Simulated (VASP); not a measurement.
# Si (Ibca) in VASP: notebook

The runs below take Si through single point, with r2SCAN.

Program: VASP 6.6.1. These are calculated values, not measurements. Logs are shortened: lines on timing, memory, paths and dates and some standing lists are left out, and cuts for length are marked.

## 1. The cell of the first run

It takes space group Ibca (No. 73, orthorhombic). Conventional cell: a = 6.647 Å, b = 6.980 Å, c = 6.980 Å, α = 90.00°, β = 90.00°, γ = 90.00°. Within 3.2 Å of Si (site symmetry 1) lie 4 Si at 2.40 to 2.51 Å.

## 2. Single point, r2SCAN (strain +0.0500 x Voigt [1, 1, 0, 0, 0, 0])

The input, POSCAR:

```
Si
1.0
   -3.4897952734      3.4897952734      3.3236145461
    3.4897952734     -3.4897952734      3.3236145461
    3.4897952734      3.4897952734     -3.3236145461
Si
8
Direct
    0.2013996517      0.2013996517      0.2013996517
    0.5000000000      0.0000000000      0.2986003483
    0.2986003483      0.5000000000      0.0000000000
    0.0000000000      0.2986003483      0.5000000000
    0.7986003483      0.7986003483      0.7986003483
    0.5000000000      0.0000000000      0.7013996517
    0.7013996517      0.5000000000      0.0000000000
    0.0000000000      0.7013996517      0.5000000000
```

The input, INCAR.step1:

```
PREC = Accurate
ENCUT = 520
ISMEAR = 0
SIGMA = 0.15
LREAL = False
LASPH = True
NELM = 60
NBANDS = 26
GGA = PE
ALGO = Normal
EDIFF = 1E-4
LWAVE = True
LCHARG = False
```

The input, INCAR.step2:

```
PREC = Accurate
ENCUT = 520
EDIFF = 1E-6
ISMEAR = 0
SIGMA = 0.15
LREAL = False
LASPH = True
NELM = 60
ALGO = Normal
ISIF = 2
LWAVE = False
LCHARG = True
METAGGA = R2SCAN
LMIXTAU = True
LELF = True
LVHAR = True
NBANDS = 26
ISTART = 1
```

The input, KPOINTS:

```
Automatic mesh
0
Gamma
  8 8 8
```

Potentials or basis: VASP PAW PBE potentials, release 64 (Si).

On the command line:

```
> cat potpaw_PBE.64/Si/POTCAR > POTCAR
> cp INCAR.step1 INCAR
> mpirun -np 1 vasp_std > vasp.out
> cp INCAR.step2 INCAR
> mpirun -np 1 vasp_std > vasp.out
```

OUTCAR:

```text
PREC = Accurate
   ENCUT = 520
   EDIFF = 1E-6
   ISMEAR = 0
   LREAL = False
   LASPH = True
   NELM = 60
   ISIF = 2
   METAGGA = R2SCAN
   ISTART = 1

 ion  position               nearest neighbor table
   1  0.201  0.201  0.201-   5 2.40   3 2.43   4 2.48   2 2.51
   2  0.500  0.000  0.299-   6 2.40   4 2.43   3 2.48   1 2.51
   3  0.299  0.500  0.000-   7 2.40   1 2.43   2 2.48   4 2.51
   4  0.000  0.299  0.500-   8 2.40   2 2.43   1 2.48   3 2.51
   5  0.799  0.799  0.799-   1 2.40   7 2.43   8 2.48   6 2.51
   6  0.500  0.000  0.701-   2 2.40   8 2.43   7 2.48   5 2.51
   7  0.701  0.500  0.000-   3 2.40   5 2.43   6 2.48   8 2.51
   8  0.000  0.701  0.500-   4 2.40   6 2.43   5 2.48   7 2.51

  LATTYP: Found a body centered tetragonal cell.
 ALAT       =     6.9795905468
 C/A-ratio  =     0.9523809524

  Lattice vectors:

 A1 = (  -3.4897952734,   3.4897952734,   3.3236145461)
 A2 = (   3.4897952734,  -3.4897952734,   3.3236145461)
 A3 = (   3.4897952734,   3.4897952734,  -3.3236145461)

Analysis of symmetry for initial positions (statically):
=====================================================================
 Subroutine PRICEL returns:
 Original cell was already a primitive cell.

 Routine SETGRP: Setting up the symmetry group for a
 body centered tetragonal supercell.

 Subroutine GETGRP returns: Found  8 space group operations
 (whereof  2 operations were pure point group operations)
 out of a pool of 16 trial point group operations.

The static configuration has the point symmetry S_2 .
 The point group associated with its full space group is D_2h.

Analysis of symmetry for dynamics (positions and initial velocities):
=====================================================================
 Subroutine PRICEL returns:
 Original cell was already a primitive cell.

 Routine SETGRP: Setting up the symmetry group for a
 body centered tetragonal supercell.

 Subroutine GETGRP returns: Found  8 space group operations
 (whereof  2 operations were pure point group operations)
 out of a pool of 16 trial point group operations.

The dynamic configuration has the point symmetry S_2 .
 The point group associated with its full space group is D_2h.

 Subroutine INISYM returns: Found  8 space group operations
[... 111 lines left out ...]
   EDIFFG = 0.1E-04   stopping-criterion for IOM
   NSW    =      0    number of steps for IOM
   IBRION =     -1    ionic relax: 0-MD 1-quasi-New 2-CG
   NFREE  =      0    steps in history (QN), initial steepest desc. (CG)
   ISIF   =      2    stress and relaxation
   ISYM   =      2    0-nonsym 1-usesym 2-fastsym
   POTIM  = 0.5000    time-step for ionic-motion
   TEBEG  =    0.0;   TEEND  =   0.0 temperature during run
   PSTRESS=    0.0 pullay stress
   NELECT =      32.0000    total number of electrons
   NUPDOWN=      -1.0000    fix difference up-down
   EMIN   =  10.00;   EMAX   =-10.00  energy-range for DOS
   EFERMI =   0.00;   METHOD = LEGACY
   ISMEAR =     0;   SIGMA  =   0.15  broadening in eV -4-tet -1-fermi 0-gaus
   EFERMI_NEDOS =   21; number of points for ismear=-14 and -15
   IALGO  =     38    algorithm
   IMIX   =      4    mixing-type and parameters
     AMIX     =   0.40;   BMIX     =  1.00
     AMIX_MAG =   1.60;   BMIX_MAG =  1.00
  volume/ion in A,a.u.               =      20.24       136.58
  Fermi-wavevector in a.u.,A,eV,Ry     =   0.953604  1.802050 12.372597  0.909360
  Thomas-Fermi vector in A             =   2.082274
   LORBIT       =      0    0 simple, 1 ext, 2 COOP (PROOUT), +10 PAW based schemes
   METAGGA = R2SCAN    functional components
   LHFCALC =     F    Hartree Fock is set to
   AEXX    =    0.0000 exact exchange contribution
   IVDW    =     0    specifies the selected vdW correction
   LEPSILON=     F    determine dielectric tensor
   LRPA    =     F    only Hartree local field effects (RPA)
 non-spin polarized calculation
 Gauss-broadening in eV      SIGMA  =   0.15
  energy-cutoff  :      520.00
  volume of cell :      161.91
 maximum number of plane-waves:      4383
 NGX is ok and might be reduce to    48

 number of electron      32.0000000 magnetization

 Free energy of the ion-electron system (eV)
  ---------------------------------------------------
  ext. energy  EPLUGINS =         0.00000000
  ---------------------------------------------------
  free energy    TOTEN  =       -68.15014667 eV

  energy without entropy =      -68.14610585  energy(sigma->0) =      -68.14812626

 E-fermi :   6.0746     XC(G=0):  -9.9773

 val. band max:        6.0703359244   @ k =   0.5000   0.5000   0.3750
 cond. band min:       6.1039677151   @ k =   0.5000   0.5000   0.3750
 fundamental gap:      0.0336317907
 Fermi energy:         6.0745597393

 k-point     1 :       0.0000    0.0000    0.0000
  band No.  band energies     occupation
      1      -6.5555      2.00000
      2      -2.5082      2.00000
      3      -2.3602      2.00000
      4      -2.0299      2.00000
      5      -1.9241      2.00000
      6      -0.4996      2.00000
[... 685 lines left out ...]
     25      10.0995      0.00000
     26      10.4930      0.00000

 [... further k-points ...]

------------------------ aborting loop because EDIFF is reached ----------------------------------------

  FORCE on cell =-STRESS in cart. coord.  units (eV):
  Direction    XX          YY          ZZ          XY          YZ          ZX
  --------------------------------------------------------------------------------------
  -------------------------------------------------------------------------------------
  Total      -10.5673521    -10.4384954     -3.7516398      0.0000000      0.0000000      0.0000000
  in kB     -104.5697858   -103.2946771    -37.1245482      0.0000000      0.0000000      0.0000000
  external PRESSURE =     -81.6630037 kB  Pullay stress =       0.0000000 kB

 VOLUME and BASIS-vectors are now :
 -----------------------------------------------------------------------------
  energy-cutoff  :      520.00
  volume of cell :      161.91
      direct lattice vectors                 reciprocal lattice vectors
    -3.489795273  3.489795273  3.323614546     0.000000000  0.143274880  0.150438624
     3.489795273 -3.489795273  3.323614546     0.143274880  0.000000000  0.150438624
     3.489795273  3.489795273 -3.323614546     0.143274880  0.143274880  0.000000000

 POSITION                                       TOTAL-FORCE (eV/Angst)
 -----------------------------------------------------------------------------------
      0.70284      0.70284      0.66937        -0.270856     -0.135141     -0.301184
     -0.70284      2.78695      0.66937         0.270856      0.135141     -0.301184
      0.70284     -0.70284      2.65424        -0.270856      0.135141      0.301184
      2.78695      0.70284     -0.66937         0.270856     -0.135141      0.301184
      2.78695      2.78695      2.65424         0.270856      0.135141      0.301184
      0.70284      4.19264     -0.66937        -0.270856     -0.135141      0.301184
     -0.70284      0.70284      3.99299         0.270856     -0.135141     -0.301184
      4.19264     -0.70284      0.66937        -0.270856      0.135141     -0.301184
 -----------------------------------------------------------------------------------
    total drift:                               -0.000000      0.000000     -0.000000

  FREE ENERGIE OF THE ION-ELECTRON SYSTEM (eV)
  ---------------------------------------------------
  free  energy   TOTEN  =       -68.1501466729 eV

  energy  without entropy=      -68.1461058517  energy(sigma->0) =      -68.14812626
```

OUTCAR.step1:

```text
PREC = Accurate
   ENCUT = 520
   ISMEAR = 0
   LREAL = False
   LASPH = True
[... 943 lines left out ...]
      2.78695      2.78695      2.65424         0.177299      0.020821      0.228881
      0.70284      4.19264     -0.66937        -0.177299     -0.020821      0.228881
     -0.70284      0.70284      3.99299         0.177299     -0.020821     -0.228881
      4.19264     -0.70284      0.66937        -0.177299      0.020821     -0.228881
 -----------------------------------------------------------------------------------
    total drift:                               -0.000000      0.000000     -0.000000

  FREE ENERGIE OF THE ION-ELECTRON SYSTEM (eV)
  ---------------------------------------------------
  free  energy   TOTEN  =       -41.7068841751 eV

  energy  without entropy=      -41.6996425786  energy(sigma->0) =      -41.70326338
```

It took 27 min on 1 thread of Intel Xeon Platinum 8259CL at 2.50GHz (Skylake/Cascade Lake), shared host; peak memory 0.52 GiB.

Results:

* Free energy: -68.1501 eV
* Pressure: -8.2 GPa
* Largest force: 0.427 eV/Å
* Band gap on the k mesh: 0.03 eV

Forces in eV/Å, atoms in the order of the input:
```
Si  -0.271 -0.135 -0.301
Si   0.271  0.135 -0.301
Si  -0.271  0.135  0.301
Si   0.271 -0.135  0.301
Si   0.271  0.135  0.301
Si  -0.271 -0.135  0.301
Si   0.271 -0.135 -0.301
Si  -0.271  0.135 -0.301
```

Levels at points of the mesh, in eV from the valence-band top:
```
           k point  band 13  band 14  band 15  band 16  band 17  band 18  band 19  band 20
(0.00, 0.00, 0.00)    -3.75    -1.68    -1.62    -0.70     1.40     1.46     2.43     3.45
(0.50, 0.00, 0.00)    -2.17    -2.17    -1.55    -1.55     0.74     0.74     2.00     2.00
(0.50, 0.00, 0.50)    -2.06    -2.06    -1.33    -1.33     0.38     0.38     2.08     2.08
(0.50, 0.50, 0.00)    -2.22    -2.22    -1.24    -1.24     0.51     0.51     2.03     2.03
(0.50, 0.50, 0.50)    -2.53    -0.57    -0.21    -0.03     0.20     2.29     2.53     2.85
```

Caveat: the cell differs from its parent crystal (strain +0.0500 x Voigt [1, 1, 0, 0, 0, 0]); the stress differs along the axes, from -10 to -4 GPa; the PAW data sets were made with another functional, which shifts forces and pressure a little. A k mesh can miss the band edges.

## 3. Single point, r2SCAN (strain +0.0750 x Voigt [1, 1, 0, 0, 0, 0])

Edit POSCAR of step 2 so:

```diff
@@ -2,5 +2,5 @@
 1.0
-   -3.4897952734      3.4897952734      3.3236145461
-    3.4897952734     -3.4897952734      3.3236145461
-    3.4897952734      3.4897952734     -3.3236145461
+   -3.5728856371      3.5728856371      3.3236145461
+    3.5728856371     -3.5728856371      3.3236145461
+    3.5728856371      3.5728856371     -3.3236145461
 Si
```

The input, INCAR.step1:

```
SYSTEM = Si
  ALGO = Normal
  EDIFF = 1E-4
  ENCUT = 520
  GGA = PE
  ISMEAR = 0
  LASPH = .TRUE.
  LCHARG = .FALSE.
  LREAL = .FALSE.
  LWAVE = .TRUE.
  NBANDS = 26
  NELM = 60
  PREC = Accurate
  SIGMA = 0.15
```

The input, INCAR.step2:

```
SYSTEM = Si
  ALGO = Normal
  EDIFF = 1E-6
  ENCUT = 520
  ISIF = 2
  ISMEAR = 0
  ISTART = 1
  LASPH = .TRUE.
  LCHARG = .FALSE.
  LMIXTAU = .TRUE.
  LREAL = .FALSE.
  LWAVE = .FALSE.
  METAGGA = R2SCAN
  NBANDS = 26
  NELM = 60
  PREC = Accurate
  SIGMA = 0.15
```

The input, KPOINTS:

```
k-points
0
G
  8 8 8
  0 0 0
```

Potentials or basis: VASP PAW PBE potentials, release 64 (Si).

On the command line:

```
> cat potpaw_PBE.64/Si/POTCAR > POTCAR
> cp INCAR.step1 INCAR
> mpirun -np 1 vasp_std > vasp.out
> cp INCAR.step2 INCAR
> mpirun -np 1 vasp_std > vasp.out
```

Run time: 27 min. Hardware: 1 thread of Intel Xeon Platinum 8259CL at 2.50GHz (Skylake/Cascade Lake), shared host; peak memory 0.54 GiB.

It converged, with:

| Property | Result |
| --- | --- |
| Free energy | -67.5601 eV |
| Pressure | -10.7 GPa |
| Largest force | 0.566 eV/Å |
| Band gap on the k mesh | zero (bands 16 and 17 overlap by 0.03 eV) |

Forces in eV/Å, atoms in the order of the input:
```
Si  -0.345 -0.231 -0.386
Si   0.345  0.231 -0.386
Si  -0.345  0.231  0.386
Si   0.345 -0.231  0.386
Si   0.345  0.231  0.386
Si  -0.345 -0.231  0.386
Si   0.345 -0.231 -0.386
Si  -0.345  0.231 -0.386
```

Stress tensor (GPa, compression positive):
```
-13.76   0.00   0.00
  0.00 -13.55   0.00
  0.00   0.00  -4.86
```

Levels at points of the mesh, in eV from the Fermi level:
```
           k point  band 14  band 15  band 16  band 17  band 18  band 19
(0.00, 0.00, 0.00)    -1.72    -1.67    -0.48     1.21     1.27     2.66
(0.50, 0.00, 0.00)    -2.05    -1.57    -1.57     0.79     0.79     1.86
(0.50, 0.00, 0.50)    -1.92    -1.27    -1.27     0.31     0.31     1.97
(0.50, 0.50, 0.00)    -2.15    -1.14    -1.14     0.48     0.48     1.91
(0.50, 0.50, 0.50)    -0.67    -0.30    -0.06     0.25     1.94     2.25
```

Caveat: the cell differs from its parent crystal (strain +0.0750 x Voigt [1, 1, 0, 0, 0, 0]); the stress differs along the axes, from -14 to -5 GPa; semilocal functionals underestimate gaps, and a narrow one can read as zero; the PAW data sets were made with another functional, which shifts forces and pressure a little.

## 4. Single point, r2SCAN (strain +0.1000 x Voigt [1, 1, 0, 0, 0, 0])

Edit POSCAR of step 3 so:

```diff
@@ -2,5 +2,5 @@
 1.0
-   -3.5728856371      3.5728856371      3.3236145461
-    3.5728856371     -3.5728856371      3.3236145461
-    3.5728856371      3.5728856371     -3.3236145461
+   -3.6559760007      3.6559760007      3.3236145461
+    3.6559760007     -3.6559760007      3.3236145461
+    3.6559760007      3.6559760007     -3.3236145461
 Si
```

The input, INCAR.step1:

```
PREC = Accurate
ENCUT = 520
ISMEAR = 0
SIGMA = 0.15
LREAL = False
LASPH = True
NELM = 80
NBANDS = 26
GGA = PE
ALGO = Normal
EDIFF = 1E-4
LWAVE = True
LCHARG = False
```

The input, INCAR.step2:

```
PREC = Accurate
ENCUT = 520
EDIFF = 1E-7
ISMEAR = 0
SIGMA = 0.15
LREAL = False
LASPH = True
NELM = 80
ALGO = Normal
ISIF = 2
LWAVE = False
LCHARG = False
METAGGA = R2SCAN
LMIXTAU = True
NBANDS = 26
ISTART = 1
```

The input, KPOINTS:

```
regular mesh
0
Gamma
  8 8 8
```

On the command line:

```
> cat potpaw_PBE.64/Si/POTCAR > POTCAR
> cp INCAR.step1 INCAR
> mpirun -np 1 vasp_std > vasp.out
> cp INCAR.step2 INCAR
> mpirun -np 1 vasp_std > vasp.out
```

It took 30 min on 1 thread of Intel Xeon Platinum 8259CL at 2.50GHz (Skylake/Cascade Lake), shared host; peak memory 0.54 GiB.

The run converged. Its results:

```yaml
Free_energy: -66.8186 eV
Pressure: -12.5 GPa
Largest_force: 0.674 eV/Å
Band_gap_on_the_k_mesh: zero (bands 16 and 17 overlap by 0.25 eV)
```

Forces in eV/Å, atoms in the order of the input:
```
Si  -0.389 -0.331 -0.439
Si   0.389  0.331 -0.439
Si  -0.389  0.331  0.439
Si   0.389 -0.331  0.439
Si   0.389  0.331  0.439
Si  -0.389 -0.331  0.439
Si   0.389 -0.331 -0.439
Si  -0.389  0.331 -0.439
```

Stress tensor (GPa, compression positive):
```
-16.09   0.00   0.00
  0.00 -15.80   0.00
  0.00   0.00  -5.74
```

Levels at points of the mesh, in eV from the Fermi level:
```csv
k point,band 14,band 15,band 16,band 17,band 18,band 19
"(0.00, 0.00, 0.00)",-1.75,-1.67,-0.26,1.06,1.11,2.87
"(0.50, 0.00, 0.00)",-1.89,-1.54,-1.54,0.82,0.82,1.76
"(0.50, 0.00, 0.50)",-1.76,-1.19,-1.19,0.26,0.26,1.89
"(0.50, 0.50, 0.00)",-2.05,-1.01,-1.01,0.46,0.46,1.83
"(0.50, 0.50, 0.50)",-0.80,-0.35,-0.07,0.31,1.64,2.01
```

Caveat: the cell differs from its parent crystal (strain +0.1000 x Voigt [1, 1, 0, 0, 0, 0]); the stress differs along the axes, from -16 to -6 GPa; semilocal functionals underestimate gaps, and a narrow one can read as zero; the PAW data sets were made with another functional, which shifts forces and pressure a little.

## 5. Overview

| cell | gap on the mesh (eV) | pressure (GPa) | largest force (eV/Å) |
| --- | --- | --- | --- |
| a = 5.950 Å, angles 108.2, 108.2, 112.1°, 8 atoms | 0.03 | -8.2 | 0.43 |
| a = 6.048 Å, angles 107.6, 107.6, 113.3°, 8 atoms | none | -10.7 | 0.57 |
| a = 6.146 Å, angles 107.0, 107.0, 114.5°, 8 atoms | none | -12.5 | 0.67 |

Alike in all rows: task single point; level r2SCAN; potentials or basis VASP PAW PBE potentials, release 64 (Si); no spin polarisation; k mesh 8 × 8 × 8; cutoff (eV) 520; smearing gaussian 0.15 eV.

Caveats: the PAW data sets were made with another functional, which shifts forces and pressure a little; semilocal functionals underestimate gaps, and a narrow one can read as zero (at least some runs); the stress differs along the axes, from -10 to -4 GPa (at least some runs); the stress differs along the axes, from -14 to -5 GPa (at least some runs); the stress differs along the axes, from -16 to -6 GPa (at least some runs).

Total energies depend on the potentials used, so only differences within one code and one set of settings carry meaning.

The gap in the log of VASP goes by the Fermi energy; the results here count the filled bands.